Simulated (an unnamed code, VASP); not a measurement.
# MgO: VASP beside the unnamed code

```
CELL_PARAMETERS angstrom
0.00000 2.10420 2.10420
2.10420 0.00000 2.10420
2.10420 2.10420 0.00000
ATOMIC_POSITIONS crystal
Mg 0.00000 0.00000 0.00000
O 0.50000 0.50000 0.50000
```

Alike in both runs: functional PBE; dispersion D3(BJ); k mesh 10 × 10 × 10; occupations gaussian, width 0.02 eV; no spin polarisation.

The unnamed code relaxed the structure, and its values are those at the end. VASP's run is a single point on that final structure, the one shown.

```csv
,VASP,unnamed code
version,VASP 6.6.1,unnamed code
potentials or method,"VASP PAW PBE potentials, release 64 (Mg_sv, O)","scalar-relativistic, plane waves, PAW"
plane-wave cutoff (eV),840,420
valence electrons in the cell,16,16
```

```csv
,VASP,unnamed code,unnamed code less VASP
gap on the k mesh at the Fermi level (eV),4.77,4.77,+0.007
least direct gap on the mesh (eV),4.77,4.77,+0.007
pressure (GPa),0.0,0.0,-0.02
```

How long it took:

- unnamed code: 13 s of wall time on 2 threads of an AMD EPYC (Zen 3), started by `dft run input.yaml --threads 2 --pin off --max-ram 5120MiB --backend cpu --events-out ev --progress --plain --runs-dir out`.

Each run was timed once on a shared host, so it is rough. The unnamed code's time covers its whole relaxation, of 7 steps. The unnamed code was a development build.
